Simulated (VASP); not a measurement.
# Pb (Fm-3m) in VASP: relaxation of cell and atoms with PBEsol

Aim: the relaxation of cell and atoms of Pb with PBEsol.

Program: VASP 6.6.1. These are calculated values, not measurements. Logs are shortened: lines on timing, memory, paths and dates and some standing lists are left out, and cuts for length are marked.

### 1 The cell of the first run

Symmetry: Fm-3m, No. 225, cubic system. The conventional cell has a = 5.042 Å, b = 5.042 Å, c = 5.042 Å, α = 90.00°, β = 90.00°, γ = 90.00°. Within 4.7 Å of Pb (site symmetry m-3m) lie 12 Pb at 3.57 Å.

### 2 Relaxation of cell and atoms, PBEsol

Input file INCAR:

```
SYSTEM = Pb
PREC     = Accurate       ! precision mode
ENCUT    = 500            ! plane-wave cutoff, eV
EDIFF    = 1E-7           ! SCF threshold, eV
ISMEAR   = 0              ! smearing method
SIGMA    = 0.1            ! smearing width, eV
LREAL    = .False.        ! projectors in reciprocal space
LASPH    = .True.         ! aspherical terms in the spheres
NELM     = 120            ! most SCF steps
ALGO     = Normal         ! electronic algorithm
ISIF     = 3              ! what is computed and relaxed
LWAVE    = .False.        ! write WAVECAR
LCHARG   = .False.        ! write CHGCAR
GGA      = PS             ! functional
IBRION   = 2              ! ionic algorithm
NSW      = 70             ! ionic steps
EDIFFG   = -0.005         ! ionic threshold
GGA_COMPAT= .False.      
NELMIN   = 4
```

Input file KPOINTS:

```
regular mesh
0
Gamma
  14 14 14
  0 0 0
```

Input file POSCAR:

```
Pb
1.0
    0.0000000000      2.5209979029      2.5209979029
    2.5209979029      0.0000000000      2.5209979029
    2.5209979029      2.5209979029      0.0000000000
Pb
1
Direct
    0.0000000000      0.0000000000      0.0000000000
```

Potentials or basis: VASP PAW PBE potentials, release 64 (Pb_d).

Command:

```
> cat potpaw_PBE.64/Pb_d/POTCAR > POTCAR
> mpirun -np 1 vasp_std > vasp.out
```

OUTCAR:

```text
SYSTEM = Pb
   PREC = Accurate
   ENCUT = 500
   EDIFF = 1E-7
   ISMEAR = 0
   LREAL = .False.
   LASPH = .True.
   NELM = 120
   ISIF = 3
   GGA = PS
   IBRION = 2
   NSW = 70
   EDIFFG = -0.005
   NELMIN = 4

 ion  position               nearest neighbor table
   1  0.000  0.000  0.000-

  LATTYP: Found a face centered cubic cell.
 ALAT       =     5.0419958058

  Lattice vectors:

 A1 = (   0.0000000000,   2.5209979029,   2.5209979029)
 A2 = (   2.5209979029,   0.0000000000,   2.5209979029)
 A3 = (   2.5209979029,   2.5209979029,   0.0000000000)

Analysis of symmetry for initial positions (statically):
=====================================================================
 Subroutine PRICEL returns:
 Original cell was already a primitive cell.

 Routine SETGRP: Setting up the symmetry group for a
 face centered cubic supercell.

 Subroutine GETGRP returns: Found 48 space group operations
 (whereof 48 operations were pure point group operations)
 out of a pool of 48 trial point group operations.

The static configuration has the point symmetry O_h .

Analysis of symmetry for dynamics (positions and initial velocities):
=====================================================================
 Subroutine PRICEL returns:
 Original cell was already a primitive cell.

 Routine SETGRP: Setting up the symmetry group for a
 face centered cubic supercell.

 Subroutine GETGRP returns: Found 48 space group operations
 (whereof 48 operations were pure point group operations)
 out of a pool of 48 trial point group operations.

The dynamic configuration has the point symmetry O_h .

 Subroutine INISYM returns: Found 48 space group operations
 (whereof 48 operations are pure point group operations),
 and found     1 'primitive' translations

----------------------------------------------------------------------------------------

                                     Primitive cell

  volume of cell :      32.0441

  direct lattice vectors                    reciprocal lattice vectors
     0.000000000  2.520997903  2.520997903    -0.198334159  0.198334159  0.198334159
     2.520997903  0.000000000  2.520997903     0.198334159 -0.198334159  0.198334159
     2.520997903  2.520997903  0.000000000     0.198334159  0.198334159 -0.198334159

  length of vectors
     3.565229425  3.565229425  3.565229425     0.343524841  0.343524841  0.343524841

  position of ions in fractional coordinates (direct lattice)
     0.000000000  0.000000000  0.000000000

  ion indices of the primitive-cell ions
   primitive index   ion index
                 1           1

----------------------------------------------------------------------------------------

 KPOINTS: regular mesh

Automatic generation of k-mesh.
 Grid dimensions read from file:
 generate k-points for:   14   14   14

 Generating k-lattice:

  Cartesian coordinates                     Fractional coordinates (reciprocal lattice)
    -0.014166726  0.014166726  0.014166726     0.071428571  0.000000000  0.000000000
     0.014166726 -0.014166726  0.014166726     0.000000000  0.071428571  0.000000000
     0.014166726  0.014166726 -0.014166726     0.000000000  0.000000000  0.071428571

  Length of vectors
     0.024537489  0.024537489  0.024537489

  Shift w.r.t. Gamma in fractional coordinates (k-lattice)
     0.000000000  0.000000000  0.000000000

 Subroutine IBZKPT returns following result:
 ===========================================

 Found    104 irreducible k-points:

 Following reciprocal coordinates:
            Coordinates               Weight
  0.000000  0.000000  0.000000      1.000000
  0.071429  0.000000  0.000000      8.000000
  0.142857  0.000000  0.000000      8.000000
  0.214286  0.000000  0.000000      8.000000
  0.285714  0.000000  0.000000      8.000000
  0.357143  0.000000  0.000000      8.000000
[... 16 lines left out ...]
  0.214286  0.142857  0.000000     24.000000
  0.285714  0.142857  0.000000     24.000000
 [... further k-points ...]
   k-points           NKPTS =    104   k-points in BZ     NKDIM =    104   number of bands    NBANDS=     11
   number of dos      NEDOS =    301   number of ions     NIONS =      1
   total plane-waves  NPLWV =  21952
   dimension x,y,z NGX =    28 NGY =   28 NGZ =   28
   dimension x,y,z NGXF=    56 NGYF=   56 NGZF=   56
   ions per type =               1
   NGX,Y,Z   is equivalent  to a cutoff of  13.06, 13.06, 13.06 a.u.
   NGXF,Y,Z  is equivalent  to a cutoff of  26.11, 26.11, 26.11 a.u.
 SYSTEM =  Pb
   PREC   = accura    normal or accurate (medium, high low for compatibility)
   ISTART =      0    job   : 0-new  1-cont  2-samecut
   ICHARG =      2    charge: 1-file 2-atom 10-const
   ISPIN  =      1    spin polarized calculation?
   LNONCOLLINEAR =      F non collinear calculations
   LSORBIT =      F    spin-orbit coupling
   LASPH  =      T    aspherical Exc in radial PAW
   ENCUT  =  500.0 eV  36.75 Ry    6.06 a.u.   6.50  6.50  6.50*2*pi/ulx,y,z
   NELM   =    120;   NELMIN=  4; NELMDL= -5     # of ELM steps
   EDIFF  = 0.1E-06   stopping-criterion for ELM
   LREAL  =      F    real-space projection
   EDIFFG = -.5E-02   stopping-criterion for IOM
   NSW    =     70    number of steps for IOM
   IBRION =      2    ionic relax: 0-MD 1-quasi-New 2-CG
   NFREE  =      1    steps in history (QN), initial steepest desc. (CG)
   ISIF   =      3    stress and relaxation
   ISYM   =      2    0-nonsym 1-usesym 2-fastsym
   POTIM  = 0.5000    time-step for ionic-motion
   TEBEG  =    0.0;   TEEND  =   0.0 temperature during run
   PSTRESS=    0.0 pullay stress
   NELECT =      14.0000    total number of electrons
   NUPDOWN=      -1.0000    fix difference up-down
   EMIN   =  10.00;   EMAX   =-10.00  energy-range for DOS
   EFERMI =   0.00;   METHOD = LEGACY
   ISMEAR =     0;   SIGMA  =   0.10  broadening in eV -4-tet -1-fermi 0-gaus
   EFERMI_NEDOS =   21; number of points for ismear=-14 and -15
   IALGO  =     38    algorithm
   IMIX   =      4    mixing-type and parameters
     AMIX     =   0.40;   BMIX     =  1.00
     AMIX_MAG =   1.60;   BMIX_MAG =  1.00
  volume/ion in A,a.u.               =      32.04       216.24
  Fermi-wavevector in a.u.,A,eV,Ry     =   1.242229  2.347473 20.995600  1.543133
  Thomas-Fermi vector in A             =   2.376593
   LORBIT       =      0    0 simple, 1 ext, 2 COOP (PROOUT), +10 PAW based schemes
   GGA     = PS    functional components
   LHFCALC =     F    Hartree Fock is set to
   AEXX    =    0.0000 exact exchange contribution
   IVDW    =     0    specifies the selected vdW correction
   LEPSILON=     F    determine dielectric tensor
   LRPA    =     F    only Hartree local field effects (RPA)
 conjugate gradient relaxation of ions
 non-spin polarized calculation
 Gauss-broadening in eV      SIGMA  =   0.10
  energy-cutoff  :      500.00
  volume of cell :       32.04
 maximum number of plane-waves:       869
 NGX is ok and might be reduce to    28

--------------------------------------- Ionic step        1  -------------------------------------------

 number of electron      14.0000003 magnetization

 Free energy of the ion-electron system (eV)
  ---------------------------------------------------
  ext. energy  EPLUGINS =         0.00000000
  ---------------------------------------------------
  free energy    TOTEN  =        -3.98649869 eV

  energy without entropy =       -3.98423342  energy(sigma->0) =       -3.98536605

------------------------ aborting loop because EDIFF is reached ----------------------------------------

  FORCE on cell =-STRESS in cart. coord.  units (eV):
  Direction    XX          YY          ZZ          XY          YZ          ZX
  --------------------------------------------------------------------------------------
  -------------------------------------------------------------------------------------
  Total       -0.5337520     -0.5337520     -0.5337520     -0.0000000     -0.0000000      0.0000000
  in kB      -26.6871778    -26.6871778    -26.6871778     -0.0000000     -0.0000000      0.0000000
  external PRESSURE =     -26.6871778 kB  Pullay stress =       0.0000000 kB
[... 55 lines left out ...]
  energy  without entropy=       -4.0020316728  energy(sigma->0) =       -4.00303962

--------------------------------------- Ionic step        3  -------------------------------------------

 number of electron      13.9999999 magnetization

 Free energy of the ion-electron system (eV)
  ---------------------------------------------------
  ext. energy  EPLUGINS =         0.00000000
  ---------------------------------------------------
  free energy    TOTEN  =        -4.00472764 eV

  energy without entropy =       -4.00265236  energy(sigma->0) =       -4.00369000

 E-fermi :   7.2557     XC(G=0): -10.3929

 val. band max:        7.2520935719   @ k =  -0.2857   0.2857   0.0714
 cond. band min:       7.2719837046   @ k =   0.3571   0.2143   0.0000
 fundamental gap:      0.0198901327
 Fermi energy:         7.2556949904

 k-point     1 :       0.0000    0.0000    0.0000
  band No.  band energies     occupation
      1      -9.7729      2.00000
      2      -9.7729      2.00000
      3      -9.7729      2.00000
      4      -9.6262      2.00000
      5      -9.6262      2.00000
      6      -4.6204      2.00000
      7      14.7185      0.00000
      8      14.7185      0.00000
      9      14.7185      0.00000
     10      16.9917      0.00000
     11      18.6750      0.00000
[... 309 lines left out ...]
 k-point    24 :       0.2857    0.1429    0.0000
  band No.  band energies     occupation
      1      -9.8162      2.00000
      2      -9.7126      2.00000
      3      -9.6831      2.00000
      4      -9.6398      2.00000
      5      -9.5541      2.00000
      6      -3.1685      2.00000
      7       8.4824      0.00000
      8      11.9888      0.00000
      9      12.2508      0.00000
     10      15.6740      0.00000
     11      17.2979      0.00000

 [... further k-points ...]

------------------------ aborting loop because EDIFF is reached ----------------------------------------

  FORCE on cell =-STRESS in cart. coord.  units (eV):
  Direction    XX          YY          ZZ          XY          YZ          ZX
  --------------------------------------------------------------------------------------
  -------------------------------------------------------------------------------------
  Total       -0.0005390     -0.0005390     -0.0005390     -0.0000000      0.0000000     -0.0000000
  in kB       -0.0287890     -0.0287890     -0.0287890     -0.0000000      0.0000000     -0.0000000
  external PRESSURE =      -0.0287890 kB  Pullay stress =       0.0000000 kB
[... 16 lines left out ...]
  FREE ENERGIE OF THE ION-ELECTRON SYSTEM (eV)
  ---------------------------------------------------
  free  energy   TOTEN  =        -4.0047276355 eV

  energy  without entropy=       -4.0026523613  energy(sigma->0) =       -4.00369000

 reached required accuracy - stopping structural energy minimisation
```

Wall time 72 s (1 thread of Intel Xeon 8481C, shared host); peak memory 0.19 GiB.

What came out:

```yaml
Free_energy: -4.0047 eV
Relaxed_volume: 30.00 Å³/atom
Relaxed_cell: a = 3.488 Å, b = 3.488 Å, c = 3.488 Å, α = 60.00°, β = 60.00°, γ = 60.00°
Space_group_after_relaxing_to_0.1_Å: Fm-3m (No. 225)
Energy_gained_by_relaxing: 18.2 meV/atom
Ionic_steps: 3
Pressure_after_relaxing: 0.0 GPa
Band_gap_on_the_k_mesh: zero (bands 7 and 8 overlap by 9.09 eV)
```

Step by step:
```
step  energy change (eV)  largest force (eV/Å)  pressure (GPa)  volume (Å³)
   1              0.0000                0.0000           -2.67        32.04
   2             -0.0175                0.0000            0.62        29.63
   3             -0.0182                0.0000            0.00        30.00
```

Final structure:
```xyz
1
Lattice="0.0000 2.4661 2.4661 2.4661 0.0000 2.4661 2.4661 2.4661 0.0000" Properties=species:S:1:pos:R:3 pbc="T T T"
Pb    0.0000    0.0000    0.0000
```

Levels at points of the mesh, in eV from the Fermi level:
| k point | band 3 | band 4 | band 5 | band 6 | band 7 | band 8 | band 9 | band 10 | band 11 |
| --- | --- | --- | --- | --- | --- | --- | --- | --- | --- |
| (0.00, 0.00, 0.00) | -17.03 | -16.88 | -16.88 | -11.88 | 7.46 | 7.46 | 7.46 | 9.74 | 11.42 |
| (0.50, 0.00, 0.00) | -17.02 | -16.74 | -16.74 | -8.18 | -4.31 | 5.60 | 5.60 | 9.20 | 9.52 |
| (0.50, 0.50, 0.00) | -16.75 | -16.71 | -16.71 | -6.74 | -3.36 | 2.02 | 2.02 | 5.36 | 6.65 |

Caveat: the PAW data sets were made with another functional, which shifts forces and pressure a little; spin-orbit coupling is left out, which moves the levels of the heavy elements.
